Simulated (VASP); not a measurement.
# B16HN15 (a cell with a defect) in VASP: further runs, part 2 of 2

VASP 6.6.1. Earlier steps stand in the parts before.

## (3) Single point, LDA, collinear spin

File INCAR:

```
  PREC = Accurate
  ENCUT = 520
  EDIFF = 1E-6
  ISMEAR = -1
  SIGMA = 0.01
  LREAL = Auto
  LASPH = T
  NELM = 200
  ALGO = Normal
  ISIF = 2
  LWAVE = F
  LCHARG = F
  ISPIN = 2
  MAGMOM = 0 0 0 0 0.01 0.01 0 0 0.03 0.21 0.01 0 0 0.01 0.01 0 0 0.01 0 0.01 0.01 0.01 0 0 0.01 0.01 0.01 0 0.01 0.01 0 0.01
  LORBIT = 11
  NUPDOWN = 1.0
  NBANDS = 88
  NELECT = 125.0
  GGA_COMPAT = F
```

File KPOINTS:

```
Automatic mesh
0
Gamma
  1 1 1
  0.25 0.25 0.25
```

File POSCAR:

```
B16HN15
1.0
   -3.6241103844      3.6241103844     -3.6241103844
    3.6241103844      3.6241103844      3.6241103844
    3.6241103844     -3.6241103844     -3.6241103844
B N H
16 15 1
Direct
    0.0051606836      0.0046716886      0.0057182144
   -0.0026099781      0.2514905263      0.7495487849
   -0.0022274218      0.5009732397      0.5020217724
    0.0055444491      0.7555719092      0.2536296500
    0.2515134391      0.0045847301      0.7497644695
    0.3048763426      0.3011849871      0.5458839188
    0.2488612953      0.4977325900      0.2510875499
    0.2426026509      0.7470015376     -0.0030003834
    0.5014655418     -0.0244620294      0.4901041482
    0.5014639465      0.2514741283      0.2315493319
    0.5014671524      0.5056385731      0.0079355547
    0.5014659025      0.7608455454      0.7540782185
    0.7603246734      0.0058655281      0.2558642142
    0.7514195831      0.2545395218     -0.0002823128
    0.6980648352      0.4977847743      0.7424846247
    0.7540754998      0.7503407061      0.5036956542
    0.0185293066      0.0097164185      0.2589138885
    0.0005976714      0.2511618470      0.0014002918
   -0.0156027663      0.4926464869      0.7418451118
    0.0023378665      0.7520290410      0.5022698130
    0.2487516988     -0.0005783414     -0.0043071250
    0.2528450975      0.2586773307      0.7597005837
    0.2521869909      0.5117717644      0.5072100790
    0.2450261456      0.7373861850      0.2442354145
    0.5014670803      0.0053162408      0.7509991155
    0.5014675597      0.5038929631      0.2527665469
    0.5014653692      0.7552931272      0.0031475792
    0.7579086112     -0.0061760017      0.5006770023
    0.7541788467      0.2521357048      0.2484055974
    0.7500934231      0.5073043773      0.0083276704
    0.7507509736      0.7610561090      0.7564941245
    0.5014577042      0.1408617015      0.4429450302
```

Potentials or basis: VASP PAW LDA potentials, release 64 (B, N, H).

On the command line:

```console
$ cat potpaw_LDA.64/B/POTCAR potpaw_LDA.64/N/POTCAR potpaw_LDA.64/H/POTCAR > POTCAR
$ mpirun -np 1 vasp_std > vasp.out
```

OUTCAR:

```text
PREC = Accurate
   ENCUT = 520
   EDIFF = 1E-6
   ISMEAR = -1
   LREAL = Auto
   LASPH = T
   NELM = 200
   ISIF = 2
   ISPIN = 2
   LORBIT = 11
   NUPDOWN = 1.0
   NELECT = 125.0

 ion  position               nearest neighbor table
   1  0.005  0.005  0.006-  17 1.55  21 1.56  31 1.56  18 1.57
   2  0.997  0.251  0.750-  19 1.56  28 1.56  22 1.57  18 1.58
   3  0.998  0.501  0.502-  19 1.55  29 1.56  23 1.56  20 1.57
   4  0.006  0.756  0.254-  17 1.56  24 1.56  30 1.57  20 1.57
   5  0.252  0.005  0.750-  21 1.56  25 1.56  20 1.57  22 1.57
   6  0.305  0.301  0.546-  23 1.54  22 1.57  17 1.81  15 2.02
[... 450 lines left out ...]
      0.01893      3.61224     -3.61984        -0.016588      0.020783      0.002800
      3.63736      1.83919      1.79900        -0.015905     -0.006745     -0.008552
      1.82233     -1.78910     -3.61213         0.007062      0.014941     -0.006807
      1.96497      0.21809     -1.99172         0.106840     -0.113280      0.154400
[... 24 lines left out ...]
      2.77897      2.73734     -2.70427         0.025401     -0.040251      0.012734
      0.29844      0.72255     -2.91212         0.066256      0.200641      0.200021
 -----------------------------------------------------------------------------------
    total drift:                               -0.007736     -0.004228      0.002371

  FREE ENERGIE OF THE ION-ELECTRON SYSTEM (eV)
  ---------------------------------------------------
  free  energy   TOTEN  =      -284.8111424427 eV

  energy  without entropy=     -284.8111424427  energy(sigma->0) =     -284.81114244

 total charge

# of ion       s       p       d       tot
------------------------------------------
    1        0.674   1.396   0.000   2.070
    2        0.671   1.384   0.000   2.055
    3        0.674   1.396   0.000   2.070
    4        0.671   1.384   0.000   2.055
    5        0.670   1.382   0.000   2.052
    6        0.653   1.227   0.000   1.880
[... 24 lines left out ...]
   31        1.200   2.758   0.000   3.958
   32        0.652   0.050   0.000   0.702
--------------------------------------------------
tot         29.343  63.076   0.000  92.418

 magnetization (x)

# of ion       s       p       d       tot
------------------------------------------
    1        0.001   0.002   0.000   0.003
    2        0.001   0.003   0.000   0.004
    3        0.001   0.002   0.000   0.003
    4        0.001   0.003   0.000   0.004
    5        0.002   0.010   0.000   0.012
    6        0.001   0.012   0.000   0.013
[... 24 lines left out ...]
   31       -0.000   0.001   0.000   0.001
   32        0.001   0.017   0.000   0.017
--------------------------------------------------
tot          0.083   0.534   0.000   0.617
```

stdout:

```text
POSCAR found type information on POSCAR B N H
 POSCAR found :  3 types and      32 ions
 scaLAPACK will be used
 LDA part: xc-table for (Slater(with rela. corr.)+CA(PZ))
 , standard interpolation
 POSCAR, INCAR and KPOINTS ok, starting setup
 FFT: planning ... GRIDC
 FFT: planning ... GRID_SOFT
 FFT: planning ... GRID
 WAVECAR not read
 entering main loop
 the old and the new charge density differ
 old charge density:   124.00000 new  125.00000
    0.259E+01
```

It took 80 s on 1 thread of Intel Xeon 8481C, shared host; peak memory 0.28 GiB.

Results:

```yaml
Free_energy: -284.8111 eV
Largest_force: 0.465 eV/Å
Net_moment: 1.00 μB per cell
Site_moments: B +0.00, +0.01, +0.08, +0.33 (each value once); N +0.00, +0.01, -0.00 (each value once); H +0.02 μB
Valence_electrons_inside_the_program's_atomic_spheres: B 2.07, 2.06, 2.05, 1.88, 2.08, 2.00, 2.18, 2.03, 2.09 (each value once); N 3.87, 3.95, 3.94, 3.96, 3.92 (each value once); H 0.70
```

Forces on the atoms (eV/Å):
```
B   -0.017  0.001  0.022
B   -0.015 -0.009 -0.006
B   -0.017  0.021  0.003
B   -0.016 -0.007 -0.009
B    0.007  0.015 -0.007
B    0.107 -0.113  0.154
B    0.020  0.014  0.011
B    0.008 -0.011  0.001
B   -0.204 -0.295 -0.296
B   -0.111  0.067  0.067
B   -0.017 -0.015 -0.014
B   -0.010  0.015  0.014
B    0.007  0.003 -0.012
B    0.007 -0.007  0.015
B    0.106  0.154 -0.114
B    0.020  0.010  0.014
N   -0.055 -0.045  0.047
N    0.003  0.002 -0.006
N   -0.055  0.047 -0.046
N    0.003 -0.006  0.003
N    0.028  0.027 -0.006
N    0.032  0.029 -0.021
N    0.025  0.013 -0.040
N    0.010  0.020 -0.016
N   -0.008 -0.023 -0.022
N   -0.012 -0.022 -0.022
N   -0.008 -0.002 -0.002
N    0.011 -0.016  0.021
N    0.028 -0.006  0.026
N    0.031 -0.021  0.029
N    0.025 -0.040  0.013
H    0.066  0.201  0.200
```

Caveat: the k points lie up to 1.23 Å⁻¹ apart, too coarse for converged energies, forces and pressures; the cell carries a net charge on a neutralising background, which shifts energy and pressure; the cell is charged against a uniform background, so pressure and absolute levels hang on convention; the total moment is fixed, so each spin has its own Fermi level and the state may be an excited one.

## (4) Single point, PBE, collinear spin

File INCAR:

```
SYSTEM = B16HN15
ALGO = Normal
EDIFF = 1E-6
ENCUT = 520
GGA = PE
GGA_COMPAT = .False.
ISIF = 2
ISMEAR = 0
ISPIN = 2
LASPH = .True.
LCHARG = .False.
LORBIT = 11
LREAL = Auto
LWAVE = .False.
MAGMOM = 0 0 0 0 0.01 0.01 0 0 0.03 0.22 0.01 0 0 0.01 0.01 0 0 0.01 0 0.01 0 0.01 0 0 0.01 0.01 0.01 0 0 0.01 0 0.01
NBANDS = 88
NELECT = 125.0
NELM = 200
NUPDOWN = 1.0
PREC = Accurate
SIGMA = 0.01
```

KPOINTS is that of step 3.

Changes to POSCAR since step 3:

```diff
@@ -2,5 +2,5 @@
 1.0
-   -3.6241103844      3.6241103844     -3.6241103844
-    3.6241103844      3.6241103844      3.6241103844
-    3.6241103844     -3.6241103844     -3.6241103844
+   -3.6241103800      3.6241103800     -3.6241103800
+    3.6241103800      3.6241103800      3.6241103800
+    3.6241103800     -3.6241103800     -3.6241103800
 B N H
```

Potentials or basis: VASP PAW PBE potentials, release 64 (B, N, H).

On the command line:

```console
$ cat potpaw_PBE.64/B/POTCAR potpaw_PBE.64/N/POTCAR potpaw_PBE.64/H/POTCAR > POTCAR
$ mpirun -np 1 vasp_std > vasp.out
```

OUTCAR:

```text
SYSTEM = B16HN15
   EDIFF = 1E-6
   ENCUT = 520
   GGA = PE
   ISIF = 2
   ISMEAR = 0
   ISPIN = 2
   LASPH = .True.
   LORBIT = 11
   LREAL = Auto
   NELECT = 125.0
   NELM = 200
   NUPDOWN = 1.0
   PREC = Accurate

 ion  position               nearest neighbor table
   1  0.005  0.005  0.006-  17 1.55  21 1.56  31 1.56  18 1.57
   2  0.997  0.251  0.750-  19 1.56  28 1.56  22 1.57  18 1.58
   3  0.998  0.501  0.502-  19 1.55  29 1.56  23 1.56  20 1.57
   4  0.006  0.756  0.254-  17 1.56  24 1.56  30 1.57  20 1.57
   5  0.252  0.005  0.750-  21 1.56  25 1.56  20 1.57  22 1.57
   6  0.305  0.301  0.546-  23 1.54  22 1.57  17 1.81  15 2.02
   7  0.249  0.498  0.251-  24 1.53  18 1.56  26 1.57  23 1.57
   8  0.243  0.747  0.997-  24 1.57  21 1.57  27 1.60  19 1.61
   9  0.501  0.976  0.490-  32 1.17  24 1.55  28 1.55  25 1.59
  10  0.501  0.251  0.232-  26 1.55  21 1.55  29 1.55
  11  0.501  0.506  0.008-  26 1.54  22 1.56  30 1.56  27 1.58
  12  0.501  0.761  0.754-  25 1.54  23 1.56  31 1.56  27 1.58
  13  0.760  0.006  0.256-  28 1.57  29 1.57  27 1.60  17 1.61
  14  0.751  0.255  1.000-  29 1.56  25 1.56  18 1.57  30 1.57
  15  0.698  0.498  0.742-  31 1.54  30 1.57  19 1.81   6 2.02
  16  0.754  0.750  0.504-  28 1.53  20 1.56  26 1.57  31 1.57
[... 13 lines left out ...]
  30  0.750  0.507  0.008-  11 1.56  15 1.57   4 1.57  14 1.57
  31  0.751  0.761  0.756-  15 1.54  12 1.56   1 1.56  16 1.57
  32  0.501  0.141  0.443-   9 1.17

  LATTYP: Found a body centered cubic cell.
 ALAT       =     7.2482207600

  Lattice vectors:

 A1 = (  -3.6241103800,   3.6241103800,  -3.6241103800)
 A2 = (   3.6241103800,   3.6241103800,   3.6241103800)
 A3 = (   3.6241103800,  -3.6241103800,  -3.6241103800)

Analysis of symmetry for initial positions (statically):
=====================================================================
 Subroutine PRICEL returns:
 Original cell was already a primitive cell.

 Routine SETGRP: Setting up the symmetry group for a
 body centered cubic supercell.

 Subroutine GETGRP returns: Found  1 space group operations
[... 302 lines left out ...]

 spin component 2

 k-point     1 :       0.2500    0.2500    0.2500
  band No.  band energies     occupation
      1     -11.8790      1.00000
      2     -11.7988      1.00000
      3     -11.6824      1.00000
      4     -11.0726      1.00000
      5      -8.8249      1.00000
      6      -8.7907      1.00000
[... 66 lines left out ...]
     73      15.0140      0.00000
     74      15.1873      0.00000
 [bands above 74 left out]

------------------------ aborting loop because EDIFF is reached ----------------------------------------

  FORCE on cell =-STRESS in cart. coord.  units (eV):
  Direction    XX          YY          ZZ          XY          YZ          ZX
  --------------------------------------------------------------------------------------
  -------------------------------------------------------------------------------------
  Total       28.8372738     10.9296896     10.9288201      3.3803454     11.1388901      3.3799061
  in kB      242.6613128     91.9716909     91.9643740     28.4450971     93.7320811     28.4414000
  external PRESSURE =     142.1991259 kB  Pullay stress =       0.0000000 kB

 VOLUME and BASIS-vectors are now :
 -----------------------------------------------------------------------------
  energy-cutoff  :      520.00
  volume of cell :      190.40
      direct lattice vectors                 reciprocal lattice vectors
    -3.624110380  3.624110380 -3.624110380     0.000000000  0.137964893 -0.137964893
     3.624110380  3.624110380  3.624110380     0.137964893  0.137964893  0.000000000
     3.624110380 -3.624110380 -3.624110380     0.137964893  0.000000000 -0.137964893

 POSITION                                       TOTAL-FORCE (eV/Angst)
 -----------------------------------------------------------------------------------
      0.01895      0.01491     -0.02250        -0.004751     -0.000311      0.008395
      0.01323      1.80963     -5.41967        -0.002630     -0.002504     -0.007149
      0.01893      3.61224     -3.61984        -0.004632      0.007599      0.001251
      3.63736      1.83919      1.79900        -0.003927     -0.007754     -0.002568
      1.82233     -1.78910     -3.61213        -0.001078      0.003141      0.003417
      1.96497      0.21809     -1.99172        -0.017957      0.004318     -0.009402
[... 24 lines left out ...]
      2.77897      2.73734     -2.70427         0.001778      0.008900     -0.002533
      0.29844      0.72255     -2.91212         0.005031      0.003822      0.003148
 -----------------------------------------------------------------------------------
    total drift:                               -0.008586     -0.004956      0.002557

  FREE ENERGIE OF THE ION-ELECTRON SYSTEM (eV)
  ---------------------------------------------------
  free  energy   TOTEN  =      -254.7783460726 eV

  energy  without entropy=     -254.7783460726  energy(sigma->0) =     -254.77834607

 total charge

# of ion       s       p       d       tot
------------------------------------------
    1        0.679   1.384   0.000   2.063
    2        0.676   1.371   0.000   2.047
    3        0.679   1.384   0.000   2.063
    4        0.676   1.371   0.000   2.047
    5        0.675   1.370   0.000   2.045
    6        0.660   1.214   0.000   1.874
[... 24 lines left out ...]
   31        1.215   2.785   0.000   3.999
   32        0.668   0.050   0.000   0.718
--------------------------------------------------
tot         29.656  63.285   0.000  92.940

 magnetization (x)

# of ion       s       p       d       tot
------------------------------------------
    1        0.001   0.002   0.000   0.003
    2        0.001   0.003   0.000   0.004
    3        0.001   0.002   0.000   0.003
    4        0.001   0.003   0.000   0.004
    5        0.002   0.010   0.000   0.011
    6        0.001   0.010   0.000   0.011
[... 24 lines left out ...]
   31       -0.000   0.000   0.000   0.000
   32       -0.006   0.017   0.000   0.011
--------------------------------------------------
tot          0.090   0.531   0.000   0.621
```

OSZICAR:

```text
N       E                     dE             d eps       ncg     rms          rms(c)
DAV:   1     0.516360967332E+03    0.51636E+03   -0.66029E+04   352   0.139E+03
DAV:   2    -0.234112976861E+03   -0.75047E+03   -0.71942E+03   440   0.318E+02
DAV:   3    -0.269853284722E+03   -0.35740E+02   -0.35457E+02   440   0.686E+01
DAV:   4    -0.270271956846E+03   -0.41867E+00   -0.41769E+00   448   0.750E+00
DAV:   5    -0.270276396235E+03   -0.44394E-02   -0.44373E-02   416   0.759E-01    0.266E+01
DAV:   6    -0.256257398778E+03    0.14019E+02   -0.41422E+01   408   0.197E+01    0.127E+01
DAV:   7    -0.255030131805E+03    0.12273E+01   -0.22703E+00   416   0.555E+00    0.763E+00
DAV:   8    -0.254786183066E+03    0.24395E+00   -0.72685E-01   384   0.304E+00    0.104E+00
DAV:   9    -0.254780106737E+03    0.60763E-02   -0.49779E-02   392   0.903E-01    0.615E-01
DAV:  10    -0.254778162652E+03    0.19441E-02   -0.66430E-03   408   0.317E-01    0.288E-01
DAV:  11    -0.254778246777E+03   -0.84125E-04   -0.11826E-03   392   0.135E-01    0.761E-02
DAV:  12    -0.254778309681E+03   -0.62904E-04   -0.25628E-04   408   0.629E-02    0.352E-02
DAV:  13    -0.254778335655E+03   -0.25973E-04   -0.47678E-05   400   0.282E-02    0.186E-02
DAV:  14    -0.254778342766E+03   -0.71113E-05   -0.59416E-06   416   0.114E-02    0.103E-02
DAV:  15    -0.254778345553E+03   -0.27863E-05   -0.26879E-06   376   0.670E-03    0.402E-03
DAV:  16    -0.254778346073E+03   -0.52009E-06   -0.25467E-07   200   0.230E-03
   1 F= -.25477835E+03 E0= -.25477835E+03  d E =-.472201E-58  mag=     1.0000
```

stdout:

```text
POSCAR found type information on POSCAR B N H
 POSCAR found :  3 types and      32 ions
 scaLAPACK will be used
 LDA part: xc-table for (Slater+PW92), standard interpolation
 POSCAR, INCAR and KPOINTS ok, starting setup
 FFT: planning ... GRIDC
 FFT: planning ... GRID_SOFT
 FFT: planning ... GRID
 WAVECAR not read
 entering main loop
 the old and the new charge density differ
 old charge density:   124.00000 new  125.00000
    0.266E+01
```

Wall time 3 min (1 thread of Intel Xeon (Emerald Rapids), shared host); peak memory 0.4 GiB.

What came out:

```
Free energy                                           : -254.7783 eV
Largest force                                         : 0.027 eV/Å
Net moment                                            : 1.00 μB per cell
Site moments                                          : B +0.00, +0.01, +0.09, +0.36 (each value once); N +0.00, +0.01, -0.00 (each value once); H +0.01 μB
Valence electrons inside the program's atomic spheres : B 2.06, 2.05, 2.04, 1.87, 2.08, 1.99, 2.17, 2.02 (each value once); N 3.91, 3.99, 3.98, 4.00, 4.01, 3.96 (each value once); H 0.72
```

Forces on the atoms (eV/Å):
```
B   -0.005  0.000  0.008
B   -0.003 -0.003 -0.007
B   -0.005  0.008  0.001
B   -0.004 -0.008 -0.003
B   -0.001  0.003  0.003
B   -0.018  0.004 -0.009
B   -0.001 -0.004 -0.005
B   -0.003 -0.004  0.000
B    0.016  0.004  0.004
B    0.009 -0.011 -0.011
B   -0.004  0.005  0.006
B   -0.005 -0.006 -0.007
B   -0.004  0.002 -0.005
B   -0.001  0.003  0.004
B   -0.019 -0.010  0.004
B   -0.001 -0.005 -0.004
N    0.010  0.019 -0.015
N    0.000 -0.001  0.004
N    0.011 -0.014  0.019
N    0.001  0.004 -0.001
N    0.000  0.000  0.000
N    0.002 -0.008  0.002
N    0.001 -0.003  0.009
N    0.002  0.004  0.003
N    0.001  0.008  0.009
N    0.006 -0.008 -0.008
N    0.001  0.001  0.001
N    0.003  0.004  0.005
N    0.000  0.000  0.000
N    0.001  0.002 -0.008
N    0.002  0.009 -0.003
H    0.005  0.004  0.003
```

Caveat: the k points lie up to 1.23 Å⁻¹ apart, too coarse for converged energies, forces and pressures; the cell carries a net charge on a neutralising background, which shifts energy and pressure; the cell is charged against a uniform background, so pressure and absolute levels hang on convention; the total moment is fixed, so each spin has its own Fermi level and the state may be an excited one.
